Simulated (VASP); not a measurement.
## Y: single point with PBE

Y:

```
CELL_PARAMETERS angstrom
3.47872 0.00000 0.00000
-1.73936 3.01266 0.00000
0.00000 0.00000 11.17999
ATOMIC_POSITIONS crystal
Y 0.00000 0.00000 0.00000
Y 0.00000 0.00000 0.50000
Y 0.33333 0.66667 0.25000
Y 0.66667 0.33333 0.75000
```

```yaml
Program: VASP 6.6.1
Task: single point
Functional: PBE
Potentials_or_basis: VASP PAW PBE potentials, release 64 (Y_sv)
Cutoff: 520 eV
k_mesh: 10 × 10 × 3
Occupations: fermi-dirac, width 0.08 eV
Spin: no spin polarisation
Dipole_correction: no
Further_INCAR_settings: ALGO = Normal; EDIFF = 1e-07; NBANDS = 30
```

```
Pressure               : 4.6 GPa
Band gap on the k mesh : zero (bands 22 and 23 overlap by 1.21 eV)
```

Levels at points of the mesh, in eV from the Fermi level:
| k point | band 18 | band 19 | band 20 | band 21 | band 22 | band 23 | band 24 | band 25 | band 26 | band 27 |
| --- | --- | --- | --- | --- | --- | --- | --- | --- | --- | --- |
| (0.00, 0.00, 0.00) | -3.36 | -3.35 | -2.09 | 0.82 | 0.88 | 1.08 | 1.69 | 1.69 | 1.75 | 1.75 |
| (0.50, 0.00, 0.00) | -2.00 | -1.50 | -1.26 | -0.58 | -0.54 | -0.33 | 0.57 | 0.79 | 1.62 | 1.70 |

Wall time 2.6 min on 1 thread of Intel(R) Xeon(R) Platinum 8259CL CPU @ 2.50GHz (Skylake/Cascade Lake), on a shared host, peak memory 0.28 GiB.

Caveat: the cell stands under pressure.
